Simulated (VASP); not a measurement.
Input of a VASP 6.6.1 run:

Contents of INCAR:

```
SYSTEM = BN
  ALGO = Normal
  EDIFF = 1E-6
  ENCUT = 600
  GGA_COMPAT = .False.
  ISIF = 2
  ISMEAR = 0
  LASPH = .True.
  LCHARG = .True.
  LELF = .True.
  LREAL = .False.
  LVHAR = .True.
  LWAVE = .False.
  NBANDS = 11
  NELM = 120
  PREC = Accurate
  SIGMA = 0.05
```

KPOINTS

```
k-points
0
Gamma
  12 12 12
  0 0 0
```

The input POSCAR:

```
BN
1.0
    0.0000000000      1.8628059683      1.8628059683
    1.8628059683      0.0000000000      1.8628059683
    1.7669335545      1.7669335545      0.0958724138
B N
1 1
Direct
    0.0000000000      0.0000000000      0.0000000000
    0.7500000000      0.7500000000      0.7500000000
```

Potentials or basis: VASP PAW LDA potentials, release 64 (B, N).

Command:

```console
$ cat potpaw_LDA.64/B/POTCAR potpaw_LDA.64/N/POTCAR > POTCAR
$ mpirun -np 1 vasp_std > vasp.out
```

Predict the largest force.

0.438 eV/Å.

What does it give for the band gap on the k mesh?

4.11 eV (least direct gap 7.89 eV).

Predict the pressure.

-10.7 GPa.

Stress tensor (GPa, compression positive):
```
-10.69  24.34 -24.34
 24.34 -10.69 -24.34
-24.34 -24.34 -10.69
```

Caveat: the cell stands under tension. A k mesh can miss the band edges.

Timing: the LDA single point behind this (2 atoms in its input) took 12 s on one MPI rank of Intel Xeon Platinum 8375C (Ice Lake). The host was shared with other jobs.
